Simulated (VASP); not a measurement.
Wanted: the native input for a VASP 6.6.1 run.

* Task: single point
* Functional: PBE
* Potentials or basis: VASP PAW PBE potentials, release 64 (Ru_pv, F, I)
* Cutoff: 520 eV
* k mesh: 12 × 12 × 1
* Occupations: fermi-dirac, width 0.02 eV
* Spin: no spin polarisation
* Dipole correction: yes
* Further INCAR settings: ALGO = Normal; EDIFF = 1e-06; NBANDS = 21

The structure of RuIF lies in POSCAR:

```
RuIF
1.0
    3.6661874587      0.0000000000      0.0000000000
   -1.8330937294      3.1750114743      0.0000000000
    0.0000000000      0.0000000000     30.0073011232
Ru F I
1 1 1
Direct
    0.3333333333      0.6666666667      0.2999646207
    0.6666666667      0.3333333333      0.3448494116
    0.6666666667      0.3333333333      0.2549669873
```

The input as run:

INCAR

```
PREC = Accurate ; ENCUT = 520
EDIFF = 1E-6 ; ISMEAR = -1
SIGMA = 0.02 ; LREAL = False
LASPH = True ; NELM = 100
ALGO = Normal ; ISIF = 2
LWAVE = False ; LCHARG = False
LDIPOL = True ; IDIPOL = 3
DIPOL = 0.5 0.5 0.300 ; GGA = PE
NBANDS = 21
```

KPOINTS

```
regular mesh
0
Gamma
  12 12 1
```

Potentials or basis: VASP PAW PBE potentials, release 64 (Ru_pv, F, I).

Command:

```bash
$ cat potpaw_PBE.64/Ru_pv/POTCAR potpaw_PBE.64/F/POTCAR potpaw_PBE.64/I/POTCAR > POTCAR
$ mpirun -np 1 vasp_std > vasp.out
```

It gave:

```yaml
Largest_force: 0.029 eV/Å
Band_gap_on_the_k_mesh: 0.81 eV (least direct gap 0.92 eV)
```

Caveat: spin-orbit coupling is left out, which moves the levels of the heavy elements.

It took 2 min on 1 thread of Intel(R) Xeon(R) 6975P-C (Granite Rapids), on a shared host, peak memory 0.52 GiB.
